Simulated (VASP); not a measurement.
# GdO2 (P-3m1) in VASP: a series of runs

The runs below take GdO2 through single point, with PBEsol.

All numbers are computed with VASP 6.6.1; they aren't measurements. Logs are shortened: lines on timing, memory, paths and dates and some standing lists are left out, and cuts for length are marked.

**1. The cell of the first run**

The structure is trigonal, space group P-3m1 (No. 164). The conventional cell has a = 3.533 Å, b = 3.533 Å, c = 4.249 Å, α = 90.00°, β = 90.00°, γ = 120.00°. Gd (site symmetry -3m) has 6 O at 2.24 Å within 3.0 Å. Within 3.0 Å of O (site symmetry 3m) lie 3 Gd at 2.24 Å and 3 O at 2.77 Å.

**2. Single point, PBEsol, collinear spin, ferromagnetic start (15.31 Å³/atom)**

Contents of INCAR:

```
SYSTEM = GdO2
PREC = Accurate
ENCUT = 600
EDIFF = 1E-6
ISMEAR = 0
SIGMA = 0.05
LREAL = .False.
LASPH = .True.
NELM = 200
ALGO = Normal
ISIF = 2
LWAVE = .False.
LCHARG = .False.
ISPIN = 2
MAGMOM = 7.23 0 0
LORBIT = 11
LMAXMIX = 6
GGA = PS
NBANDS = 26
GGA_COMPAT = .False.
```

Contents of KPOINTS:

```
regular mesh
0
Gamma
  10 10 6
  0 0 0
```

Contents of POSCAR:

```
GdO2
1.0
    3.5329849494      0.0000000000      0.0000000000
   -1.7664924747      3.0596547173      0.0000000000
    0.0000000000      0.0000000000      4.2486488451
Gd O
1 2
Direct
    0.0000000000      0.0000000000      0.0000000000
    0.3333333333      0.6666666667      0.2203039705
    0.6666666667      0.3333333333      0.7796960295
```

Potentials or basis: VASP PAW PBE potentials, release 64 (Gd, O).

On the command line:

```bash
$ cat potpaw_PBE.64/Gd/POTCAR potpaw_PBE.64/O/POTCAR > POTCAR
$ mpirun -np 1 vasp_std > vasp.out
```

OUTCAR:

```text
SYSTEM = GdO2
   PREC = Accurate
   ENCUT = 600
   EDIFF = 1E-6
   ISMEAR = 0
   LREAL = .False.
   LASPH = .True.
   NELM = 200
   ISIF = 2
   ISPIN = 2
   LORBIT = 11
   GGA = PS

 ion  position               nearest neighbor table
   1  0.000  0.000  0.000-   2 2.24   3 2.24   2 2.24   3 2.24   3 2.24   2 2.24
   2  0.333  0.667  0.220-   1 2.24   1 2.24   1 2.24
   3  0.667  0.333  0.780-   1 2.24   1 2.24   1 2.24

  LATTYP: Found a hexagonal cell.
 ALAT       =     3.5329849494
 C/A-ratio  =     1.2025663585

  Lattice vectors:

 A1 = (   3.5329849494,   0.0000000000,   0.0000000000)
 A2 = (  -1.7664924747,   3.0596547173,   0.0000000000)
 A3 = (   0.0000000000,   0.0000000000,   4.2486488451)

Analysis of symmetry for initial positions (statically):
=====================================================================
 Subroutine PRICEL returns:
 Original cell was already a primitive cell.

 Routine SETGRP: Setting up the symmetry group for a
 hexagonal supercell.

 Subroutine GETGRP returns: Found 12 space group operations
 (whereof 12 operations were pure point group operations)
 out of a pool of 24 trial point group operations.

The static configuration has the point symmetry D_3d.

Analysis of symmetry for dynamics (positions and initial velocities):
=====================================================================
 Subroutine PRICEL returns:
 Original cell was already a primitive cell.

 Routine SETGRP: Setting up the symmetry group for a
 hexagonal supercell.

 Subroutine GETGRP returns: Found 12 space group operations
 (whereof 12 operations were pure point group operations)
 out of a pool of 24 trial point group operations.

The dynamic configuration has the point symmetry D_3d.

Analysis of structural, dynamic, and magnetic symmetry:
=====================================================================
 Subroutine PRICEL returns:
 Original cell was already a primitive cell.

 Routine SETGRP: Setting up the symmetry group for a
 hexagonal supercell.

 Subroutine GETGRP returns: Found 12 space group operations
 (whereof 12 operations were pure point group operations)
 out of a pool of 24 trial point group operations.

The overall configuration has the point symmetry D_3d.

 Subroutine INISYM returns: Found 12 space group operations
[... 121 lines left out ...]
  Fermi-wavevector in a.u.,A,eV,Ry     =   1.420453  2.684267 27.452299  2.017687
  Thomas-Fermi vector in A             =   2.541367
   LORBIT       =     11    0 simple, 1 ext, 2 COOP (PROOUT), +10 PAW based schemes
   GGA     = PS    functional components
   LHFCALC =     F    Hartree Fock is set to
   AEXX    =    0.0000 exact exchange contribution
   IVDW    =     0    specifies the selected vdW correction
   LEPSILON=     F    determine dielectric tensor
   LRPA    =     F    only Hartree local field effects (RPA)
 spin polarized calculation
 Gauss-broadening in eV      SIGMA  =   0.05
  energy-cutoff  :      600.00
  volume of cell :       45.93
 maximum number of plane-waves:      1548
   NGX = 15   NGY = 15   NGZ = 17

 number of electron      29.9999997 magnetization       6.0000077

 Free energy of the ion-electron system (eV)
  ---------------------------------------------------
  ext. energy  EPLUGINS =         0.00000000
  ---------------------------------------------------
  free energy    TOTEN  =       -29.90600671 eV

  energy without entropy =      -29.90407790  energy(sigma->0) =      -29.90504231

 E-fermi :   0.5857     XC(G=0): -10.4616

 val. band max:        0.5849723148   @ k =   0.3000   0.3000   0.3333
 cond. band min:       0.5999198784   @ k =   0.2000  -0.0000   0.5000
 fundamental gap:      0.0149475637
 Fermi energy:         0.5857148911

 spin component 1

 k-point     1 :       0.0000    0.0000    0.0000
  band No.  band energies     occupation
      1     -41.8446      1.00000
      2     -19.7558      1.00000
      3     -18.9651      1.00000
      4     -18.9651      1.00000
      5     -15.7874      1.00000
      6     -13.9620      1.00000
[... 685 lines left out ...]
     25      11.8027      0.00000
     26      13.4607      0.00000

 [... further k-points ...]

 spin component 2

 k-point     1 :       0.0000    0.0000    0.0000
  band No.  band energies     occupation
      1     -38.8814      1.00000
      2     -18.2651      1.00000
      3     -16.8494      1.00000
      4     -16.8494      1.00000
      5     -16.2772      1.00000
      6     -13.9485      1.00000
[... 685 lines left out ...]
     25      12.6734      0.00000
     26      14.1558      0.00000

 [... further k-points ...]

------------------------ aborting loop because EDIFF is reached ----------------------------------------

  FORCE on cell =-STRESS in cart. coord.  units (eV):
  Direction    XX          YY          ZZ          XY          YZ          ZX
  --------------------------------------------------------------------------------------
  -------------------------------------------------------------------------------------
  Total        0.4142615      0.4142615      0.1940565      0.0000000     -0.0000000      0.0000000
  in kB       14.4517397     14.4517397      6.7697680      0.0000000     -0.0000000      0.0000000
  external PRESSURE =      11.8910825 kB  Pullay stress =       0.0000000 kB

 VOLUME and BASIS-vectors are now :
 -----------------------------------------------------------------------------
  energy-cutoff  :      600.00
  volume of cell :       45.93
      direct lattice vectors                 reciprocal lattice vectors
     3.532984949  0.000000000  0.000000000     0.283046776  0.163417132  0.000000000
    -1.766492475  3.059654717  0.000000000     0.000000000  0.326834265  0.000000000
     0.000000000  0.000000000  4.248648845     0.000000000  0.000000000  0.235368946

 POSITION                                       TOTAL-FORCE (eV/Angst)
 -----------------------------------------------------------------------------------
      0.00000      0.00000      0.00000         0.000000      0.000000      0.000000
     -0.00000      2.03977      0.93599        -0.000000      0.000000      0.052808
      1.76649      1.01988      3.31265         0.000000     -0.000000     -0.052808
 -----------------------------------------------------------------------------------
    total drift:                               -0.000000      0.000000      0.000000

  FREE ENERGIE OF THE ION-ELECTRON SYSTEM (eV)
  ---------------------------------------------------
  free  energy   TOTEN  =       -29.9060067117 eV

  energy  without entropy=      -29.9040779006  energy(sigma->0) =      -29.90504231

 total charge

# of ion       s       p       d       f       tot
--------------------------------------------------
    1        2.033   5.657   0.552   6.980  15.223
    2        1.575   3.356   0.000   0.000   4.930
    3        1.575   3.356   0.000   0.000   4.930
--------------------------------------------------
tot          5.183  12.368   0.552   6.980  25.083

 magnetization (x)

# of ion       s       p       d       f       tot
--------------------------------------------------
    1       -0.001  -0.079   0.062   6.619   6.600
    2       -0.005  -0.336   0.000   0.000  -0.341
    3       -0.005  -0.336   0.000   0.000  -0.341
--------------------------------------------------
tot         -0.012  -0.751   0.062   6.619   5.918
```

stdout:

```text
POSCAR found type information on POSCAR GdO
 POSCAR found :  2 types and       3 ions
 scaLAPACK will be used
 -----------------------------------------------------------------------------
|                                                                             |
|                                                                             |
|     You enforced a specific xc type in the INCAR file but a different       |
|     I HOPE YOU KNOW WHAT YOU ARE DOING!                                     |
|                                                                             |
 -----------------------------------------------------------------------------

 LDA part: xc-table for (Slater+PW92), standard interpolation
 POSCAR, INCAR and KPOINTS ok, starting setup
 FFT: planning ... GRIDC
 FFT: planning ... GRID_SOFT
 FFT: planning ... GRID
 WAVECAR not read
 entering main loop
```

It took 16 min on 1 thread of Oxide Virtual Turin-like, shared host; peak memory 0.3 GiB.

What came out:

| Quantity | Value |
| --- | --- |
| Free energy | -29.9060 eV |
| Pressure | 1.2 GPa |
| Largest force | 0.053 eV/Å |
| Band gap on the k mesh | zero (filled and empty bands overlap) |
| Net moment | 6.00 μB per cell |
| Site moments | Gd +6.60; O -0.34 μB |
| Valence electrons inside the program's atomic spheres | Gd 15.22; O 4.93 |

Forces on the atoms (eV/Å):
```
Gd   0.000  0.000  0.000
O    0.000  0.000  0.053
O    0.000  0.000 -0.053
```

Stress tensor (GPa, compression positive):
```
1.45 0.00 0.00
0.00 1.45 0.00
0.00 0.00 0.68
```

Caveat: the PAW data sets were made with another functional, which shifts forces and pressure a little; spin-orbit coupling is left out, which moves the levels of the heavy elements; a cell with one magnetic atom can't hold antiferromagnetic order, which such compounds often take; semilocal functionals describe open f shells poorly, which spoils levels, moments and volumes. With open d or f shells a metallic result of PBEsol can be an artefact of self-interaction; +U or a hybrid may open a gap.

[end of part 1 of 2]
